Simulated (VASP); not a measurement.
# LiNbO3 (Cc) in VASP: notebook

Runs on LiNbO3. Level: PBE. Tasks: single point.

All numbers are computed with VASP 6.6.1; they aren't measurements. Logs are shortened: lines on timing, memory, paths and dates and some standing lists are left out, and cuts for length are marked.

**1. The cell of the first run**

It takes space group Cc (No. 9, monoclinic). Conventional cell: a = 9.959 Å, b = 5.190 Å, c = 5.805 Å, α = 90.00°, β = 123.35°, γ = 90.00°. Li (site symmetry 1) has 6 O at 2.08 to 2.41 Å within 2.8 Å. Nb (site symmetry 1) has 6 O at 1.89 to 2.31 Å within 2.5 Å. O (site symmetry 1) has 2 Nb at 2.08 to 2.31 Å and 4 Li at 2.08 to 3.59 Å and 12 O at 2.84 to 3.53 Å within 3.6 Å. Within 2.7 Å of O (site symmetry 1) lie 2 Nb at 2.03 to 2.16 Å and 2 Li at 2.27 to 2.29 Å. Within 2.5 Å of O (site symmetry 1) lie 2 Nb at 1.89 to 2.28 Å and 2 Li at 2.30 to 2.38 Å.

**2. Single point, PBE (strain +0.1500 x Voigt [0, 1, 0, 0, 0, 0])**

The input, INCAR:

```
SYSTEM = LiNbO3
PREC = Accurate
ENCUT = 520
EDIFF = 1E-7
ISMEAR = 0
SIGMA = 0.05
LREAL = .FALSE.
LASPH = .TRUE.
NELM = 80
ALGO = Normal
ISIF = 2
LWAVE = .FALSE.
LCHARG = .FALSE.
GGA = PE
NBANDS = 45
```

The input, KPOINTS:

```
regular mesh
0
G
  6 6 6
  0 0 0
```

The input, POSCAR:

```
LiNbO3
1.0
    2.5948427099      1.7228531076      4.6721811297
   -2.5948427099      1.7228531076      4.6721811297
    0.0000000000     -3.4457062152      4.6721811297
Li Nb O
2 2 6
Direct
    0.2816289705      0.2816289705      0.2816289705
    0.7816289705      0.7816289705      0.7816289705
    0.0004207091      0.0004207091      0.0004207091
    0.5004207091      0.5004207091      0.5004207091
    0.1105883052      0.3579662670      0.7210657481
    0.7210657481      0.1105883052      0.3579662670
    0.3579662670      0.7210657481      0.1105883052
    0.2210657481      0.8579662670      0.6105883052
    0.8579662670      0.6105883052      0.2210657481
    0.6105883052      0.2210657481      0.8579662670
```

Potentials or basis: VASP PAW PBE potentials, release 64 (Li_sv, Nb_sv, O).

Command:

```bash
$ cat potpaw_PBE.64/Li_sv/POTCAR potpaw_PBE.64/Nb_sv/POTCAR potpaw_PBE.64/O/POTCAR > POTCAR
$ mpirun -np 1 vasp_std > vasp.out
```

OUTCAR:

```text
SYSTEM = LiNbO3
   PREC = Accurate
   ENCUT = 520
   EDIFF = 1E-7
   ISMEAR = 0
   LREAL = .FALSE.
   LASPH = .TRUE.
   NELM = 80
   ISIF = 2
   GGA = PE

 ion  position               nearest neighbor table
   1  0.282  0.282  0.282-   9 2.08   6 2.27
   2  0.782  0.782  0.782-   5 2.08  10 2.27
   3  0.000  0.000  0.000-   7 1.89   6 2.03   5 2.08  10 2.16   8 2.28   9 2.31
   4  0.500  0.500  0.500-   8 1.89  10 2.03   9 2.08   6 2.16   7 2.28   5 2.31
   5  0.111  0.358  0.721-   3 2.08   2 2.08   4 2.31
   6  0.721  0.111  0.358-   3 2.03   4 2.16   1 2.27
   7  0.358  0.721  0.111-   3 1.89   4 2.28
   8  0.221  0.858  0.611-   4 1.89   3 2.28
   9  0.858  0.611  0.221-   4 2.08   1 2.08   3 2.31
  10  0.611  0.221  0.858-   4 2.03   3 2.16   2 2.27

  LATTYP: Found a base centered monoclinic cell.
 ALAT       =     9.9594175209
 B/A-ratio  =     0.5210832269
 C/A-ratio  =     0.5829012399
 COS(beta)  =    -0.5497540012

  Lattice vectors:

 A1 = (  -2.5948427099,  -1.7228531076,  -4.6721811297)
 A2 = (   2.5948427099,  -1.7228531076,  -4.6721811297)
 A3 = (   0.0000000000,  -3.4457062152,   4.6721811297)

Analysis of symmetry for initial positions (statically):
=====================================================================
 Subroutine PRICEL returns:
 Original cell was already a primitive cell.

 Routine SETGRP: Setting up the symmetry group for a
 base centered monoclinic supercell.

 Subroutine GETGRP returns: Found  2 space group operations
 (whereof  1 operations were pure point group operations)
 out of a pool of  4 trial point group operations.

The static configuration has the point symmetry C_1 .
 The point group associated with its full space group is C_1h.

Analysis of symmetry for dynamics (positions and initial velocities):
=====================================================================
 Subroutine PRICEL returns:
 Original cell was already a primitive cell.

 Routine SETGRP: Setting up the symmetry group for a
 base centered monoclinic supercell.

 Subroutine GETGRP returns: Found  2 space group operations
 (whereof  1 operations were pure point group operations)
 out of a pool of  4 trial point group operations.

The dynamic configuration has the point symmetry C_1 .
 The point group associated with its full space group is C_1h.

[... 114 lines left out ...]
   EDIFF  = 0.1E-06   stopping-criterion for ELM
   LREAL  =      F    real-space projection
   EDIFFG = 0.1E-05   stopping-criterion for IOM
   NSW    =      0    number of steps for IOM
   IBRION =     -1    ionic relax: 0-MD 1-quasi-New 2-CG
   NFREE  =      0    steps in history (QN), initial steepest desc. (CG)
   ISIF   =      2    stress and relaxation
   ISYM   =      2    0-nonsym 1-usesym 2-fastsym
   POTIM  = 0.5000    time-step for ionic-motion
   TEBEG  =    0.0;   TEEND  =   0.0 temperature during run
   PSTRESS=    0.0 pullay stress
   NELECT =      68.0000    total number of electrons
   NUPDOWN=      -1.0000    fix difference up-down
   EMIN   =  10.00;   EMAX   =-10.00  energy-range for DOS
   EFERMI =   0.00;   METHOD = LEGACY
   ISMEAR =     0;   SIGMA  =   0.05  broadening in eV -4-tet -1-fermi 0-gaus
   EFERMI_NEDOS =   21; number of points for ismear=-14 and -15
   IALGO  =     38    algorithm
   IMIX   =      4    mixing-type and parameters
     AMIX     =   0.40;   BMIX     =  1.00
     AMIX_MAG =   1.60;   BMIX_MAG =  1.00
  volume/ion in A,a.u.               =      12.53        84.57
  Fermi-wavevector in a.u.,A,eV,Ry     =   1.335266  2.523287 24.258301  1.782935
  Thomas-Fermi vector in A             =   2.463983
   LORBIT       =      0    0 simple, 1 ext, 2 COOP (PROOUT), +10 PAW based schemes
   GGA     = PE    functional components
   LHFCALC =     F    Hartree Fock is set to
   AEXX    =    0.0000 exact exchange contribution
   IVDW    =     0    specifies the selected vdW correction
   LEPSILON=     F    determine dielectric tensor
   LRPA    =     F    only Hartree local field effects (RPA)
 non-spin polarized calculation
 Gauss-broadening in eV      SIGMA  =   0.05
  energy-cutoff  :      520.00
  volume of cell :      125.32
 maximum number of plane-waves:      3401
 NGX is ok and might be reduce to    42
   NGX = 21   NGY = 21   NGZ = 21

 number of electron      68.0000001 magnetization

 Free energy of the ion-electron system (eV)
  ---------------------------------------------------
  ext. energy  EPLUGINS =         0.00000000
  ---------------------------------------------------
  free energy    TOTEN  =       -77.92825508 eV

  energy without entropy =      -77.92825508  energy(sigma->0) =      -77.92825508

 E-fermi :   2.8235     XC(G=0):  -9.9972

 val. band max:        2.5172361111   @ k =   0.5000   0.0000   0.0000
 cond. band min:       4.9882314468   @ k =  -0.1667   0.1667   0.0000
 fundamental gap:      2.4709953357
 Fermi energy:         2.8235096693

 k-point     1 :       0.0000    0.0000    0.0000
  band No.  band energies     occupation
      1     -52.7113      2.00000
      2     -52.7049      2.00000
      3     -40.8450      2.00000
      4     -40.8440      2.00000
      5     -28.8417      2.00000
      6     -28.7994      2.00000
[... 1141 lines left out ...]
     44       9.8719      0.00000
     45      10.5433      0.00000

 [... further k-points ...]
[... 5 lines left out ...]
  --------------------------------------------------------------------------------------
  -------------------------------------------------------------------------------------
  Total      -10.7086721    -28.0737490     -9.0511720      0.0000000     -1.4298964      0.0000000
  in kB     -136.9039543   -358.9060549   -115.7138096      0.0000000    -18.2803686      0.0000000
  external PRESSURE =    -203.8412729 kB  Pullay stress =       0.0000000 kB

 VOLUME and BASIS-vectors are now :
 -----------------------------------------------------------------------------
  energy-cutoff  :      520.00
  volume of cell :      125.32
      direct lattice vectors                 reciprocal lattice vectors
     2.594842710  1.722853108  4.672181130     0.192689907  0.096738756  0.071344266
    -2.594842710  1.722853108  4.672181130    -0.192689907  0.096738756  0.071344266
     0.000000000 -3.445706215  4.672181130     0.000000000 -0.193477512  0.071344266

 POSITION                                       TOTAL-FORCE (eV/Angst)
 -----------------------------------------------------------------------------------
      0.00000      0.00000      3.94746        -0.048321     -0.103837     -0.062023
      0.00000      0.00000     10.95574         0.048321     -0.103837     -0.062023
      0.00000      0.00000      0.00590        -1.334783      0.261948      0.910896
      0.00000      0.00000      7.01417         1.334783      0.261948      0.910896
     -0.64191     -1.67733      5.55812         0.875747     -1.363124     -0.315975
      1.58409      0.19937      5.55812         0.211271      1.705658     -0.363090
     -0.94219      1.47796      5.55812        -0.872534     -0.500646     -0.169808
     -1.65266     -0.24489      7.89421         0.872534     -0.500646     -0.169808
      0.64191      1.76838      7.89421        -0.875747     -1.363124     -0.315975
      1.01075     -1.52348      7.89421        -0.211271      1.705658     -0.363090
 -----------------------------------------------------------------------------------
    total drift:                               -0.000000      0.000201      0.000256

  FREE ENERGIE OF THE ION-ELECTRON SYSTEM (eV)
  ---------------------------------------------------
  free  energy   TOTEN  =       -77.9282550820 eV

  energy  without entropy=      -77.9282550820  energy(sigma->0) =      -77.92825508
```

OSZICAR:

```text
N       E                     dE             d eps       ncg     rms          rms(c)
DAV:   1     0.702982708287E+03    0.70298E+03   -0.36050E+04  6120   0.156E+03
DAV:   2    -0.304868028763E+02   -0.73347E+03   -0.70849E+03  8037   0.524E+02
[... 11 lines left out ...]
DAV:  14    -0.779282534577E+02   -0.21720E-04   -0.81157E-05  8520   0.668E-02    0.116E-02
DAV:  15    -0.779282546634E+02   -0.12057E-05   -0.73665E-06 10219   0.121E-02    0.958E-03
DAV:  16    -0.779282564539E+02   -0.17905E-05   -0.69180E-06  8520   0.188E-02    0.684E-03
DAV:  17    -0.779282551863E+02    0.12675E-05   -0.19957E-06  8619   0.107E-02    0.153E-03
DAV:  18    -0.779282550567E+02    0.12962E-06   -0.15813E-07  4636   0.259E-03    0.696E-04
DAV:  19    -0.779282550820E+02   -0.25307E-07   -0.68953E-08  4045   0.306E-03
   1 F= -.77928255E+02 E0= -.77928255E+02  d E =-.135973E-19
```

It took 22 min on 1 thread of Intel Xeon 8259CL, shared host; peak memory 0.48 GiB.

What came out:

| Item | Value |
| --- | --- |
| Free energy | -77.9283 eV |
| Largest force | 1.757 eV/Å |
| Band gap on the k mesh | 2.47 eV (least direct gap 2.53 eV) |

Forces in eV/Å, atoms in the order of the input:
```
Li  -0.048 -0.104 -0.062
Li   0.048 -0.104 -0.062
Nb  -1.335  0.262  0.911
Nb   1.335  0.262  0.911
O    0.876 -1.363 -0.316
O    0.211  1.706 -0.363
O   -0.873 -0.501 -0.170
O    0.873 -0.501 -0.170
O   -0.876 -1.363 -0.316
O   -0.211  1.706 -0.363
```

Levels at points of the mesh, in eV from the valence-band top:
| k point | band 30 | band 31 | band 32 | band 33 | band 34 | band 35 | band 36 | band 37 | band 38 | band 39 |
| --- | --- | --- | --- | --- | --- | --- | --- | --- | --- | --- |
| (0.00, 0.00, 0.00) | -0.83 | -0.74 | -0.20 | -0.15 | -0.12 | 2.56 | 2.58 | 2.85 | 3.63 | 3.67 |
| (0.50, 0.00, 0.00) | -0.60 | -0.56 | -0.47 | -0.27 | 0.00 | 2.70 | 2.79 | 3.11 | 3.41 | 3.66 |
| (0.50, 0.50, 0.00) | -0.99 | -0.95 | -0.72 | -0.72 | -0.46 | 2.76 | 2.77 | 3.39 | 3.50 | 3.63 |
| (0.00, 0.00, 0.50) | -0.68 | -0.45 | -0.45 | -0.10 | -0.10 | 2.78 | 2.78 | 3.44 | 3.44 | 3.75 |
| (0.50, 0.00, 0.50) | -1.04 | -0.94 | -0.77 | -0.49 | -0.20 | 2.57 | 3.09 | 3.12 | 3.32 | 3.86 |
| (0.50, 0.50, 0.50) | -0.87 | -0.60 | -0.60 | -0.37 | -0.37 | 3.00 | 3.00 | 3.55 | 3.55 | 3.72 |

Caveat: the cell differs from its parent crystal (strain +0.1500 x Voigt [0, 1, 0, 0, 0, 0]); the cutoff is under 1.25 times the usual one of these potentials, so pressure, stress and relaxed cells hold a basis-set (Pulay) error; forces of over 1 eV/Å act on the atoms, so gaps and moduli don't describe the material at rest.

(Part 1 of 2 ends here.)
